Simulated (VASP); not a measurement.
Wanted: the native input for a VASP 6.6.1 run.

```
Task                   : single point
Functional             : LDA
Potentials or basis    : VASP PAW LDA potentials, release 64 (Cu)
Cutoff                 : 600 eV
k mesh                 : 8 × 8 × 8
Occupations            : gaussian, width 0.1 eV
Spin                   : no spin polarisation
Dipole correction      : no
Further INCAR settings : ALGO = Normal; EDIFF = 1e-06; NBANDS = 12
```

The structure of Cu lies in POSCAR:

```
Cu
1.0
    0.0000000000      1.7909550000      1.7909550000
    1.7909550000      0.0000000000      1.7909550000
    1.7909550000      1.7909550000      0.0000000000
Cu
1
Direct
    0.0000000000      0.0000000000      0.0000000000
```

These files were run (other wordings do the same):

INCAR

```
  PREC = Accurate
  ENCUT = 600
  EDIFF = 1E-6
  ISMEAR = 0
  SIGMA = 0.1
  LREAL = False
  LASPH = True
  NELM = 120
  ALGO = Normal
  ISIF = 2
  LWAVE = False
  LCHARG = False
  GGA = CA
  NBANDS = 12
  GGA_COMPAT = False
```

KPOINTS

```
regular mesh
0
Gamma
  8 8 8
```

Potentials or basis: VASP PAW LDA potentials, release 64 (Cu).

The run is started by

```console
$ cat potpaw_LDA.64/Cu/POTCAR > POTCAR
$ mpirun -np 1 vasp_std > vasp.out
```

Results of the run:

| Item | Value |
| --- | --- |
| Pressure | -7.1 GPa |
| Band gap on the k mesh | zero (an odd number of electrons rules out a gap without spin polarisation) |

Caveat: the k points lie up to 0.38 Å⁻¹ apart, too coarse for converged energies and pressures of a metal.

Wall time 3.5 s on 1 thread of Intel Xeon 8481C, with other jobs on the host, peak memory 0.12 GiB.
